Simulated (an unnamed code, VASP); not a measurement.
# One calculation of MgCd2O3, two programs

```
Mg Cd O
1.0
     3.23854    0.00000    0.00000
    -1.61927    2.80466    0.00000
     0.00000    0.00000    8.08961
Mg Cd O
1 2 3
Direct
  0.00000 0.00000 0.50000
  0.66667 0.33333 0.82324
  0.33333 0.66667 0.17676
  0.33333 0.66667 0.64134
  0.66667 0.33333 0.35866
  0.00000 0.00000 0.00000
```

Alike in both runs: functional PBE; k mesh 12 × 12 × 4; occupations gaussian, width 0.02 eV; no spin polarisation.

The unnamed code relaxed the structure, and its values are those at the end. VASP's run is a single point on that final structure, the one shown.

```csv
,VASP,unnamed code
version,VASP 6.6.1,unnamed code
potentials or method,"VASP PAW PBE potentials, release 64 (Mg_sv, Cd_sv_GW, O)","scalar-relativistic, plane waves, PAW"
plane-wave cutoff (eV),840,420
valence electrons in the cell,68,68
```

VASP gave:

| Quantity | Value |
| --- | --- |
| gap on the k mesh at the Fermi level (eV) | 0.60 |
| least direct gap on the mesh (eV) | 0.60 |
| pressure (GPa) | -0.2 |
| rms of the force components (eV/Å) | 0.005 |

Which values does the unnamed code return?

gap on the k mesh at the Fermi level (eV): 0.60; least direct gap on the mesh (eV): 0.60; pressure (GPa): 0.0; rms of the force components (eV/Å): 0.001.

Cost of the runs:

|  | unnamed code | VASP |
| --- | --- | --- |
| wall time | 38 s | not given |
| run on | 1 thread | 1 core |
| processor | Intel Xeon at 2.7 GHz | Intel Xeon Platinum 8375C (Ice Lake) |
| launch command | `dft run input.yaml --threads 1 --pin off --max-ram 2560MiB --backend cpu --events-out ev --progress --plain --runs-dir out` | `mpirun -np 1 vasp_std > vasp.out` |

Each time is that of a single run on a host shared with other jobs, which can slow it. The unnamed code's time covers its whole relaxation, of 3 steps. The unnamed code was a development build. These times show the scale of the cost.
